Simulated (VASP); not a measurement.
GaSb: single point with LDA

The system is GaSb.

```xyz
2
Lattice="0.0000 3.0244 3.0244 3.0244 0.0000 3.0244 3.0244 3.0244 0.0000" Properties=species:S:1:pos:R:3 pbc="T T T"
Ga    0.0000    0.0000    0.0000
Sb    1.5122    1.5122    1.5122
```

```
Program                : VASP 6.6.1
Task                   : single point
Functional             : LDA
Potentials or basis    : VASP PAW LDA potentials, release 64 (Ga_d, Sb_d_GW)
Cutoff                 : 500 eV
k mesh                 : 12 × 12 × 12
Occupations            : gaussian, width 0.1 eV
Spin                   : no spin polarisation
Dipole correction      : no
Further INCAR settings : ALGO = Normal; EDIFF = 1e-06; NBANDS = 21
```

```yaml
Pressure: 0.1 GPa
Band_gap_on_the_k_mesh: 0.11 eV
```

Levels at points of the mesh, in eV from the valence-band top:
```
           k point  band 10  band 11  band 12  band 13  band 14  band 15  band 16  band 17  band 18  band 19
(0.00, 0.00, 0.00)   -15.15   -11.76     0.00     0.00     0.00     0.11     2.76     2.76     2.76     5.66
(0.50, 0.00, 0.00)   -15.15   -10.05    -6.56    -1.21    -1.21     0.38     3.75     3.75     6.32     9.43
(0.50, 0.50, 0.00)   -15.14    -9.18    -6.99    -2.69    -2.69     0.81     1.11     8.86     8.86    10.22
```

Run time: 54 s on 1 thread of AMD EPYC 7R13 Processor (Zen 3) (shared host), peak memory 0.2 GiB.

Caveat: semilocal functionals underestimate gaps, and a narrow one can read as zero; spin-orbit coupling is left out, which moves the levels of the heavy elements. A k mesh can miss the band edges.
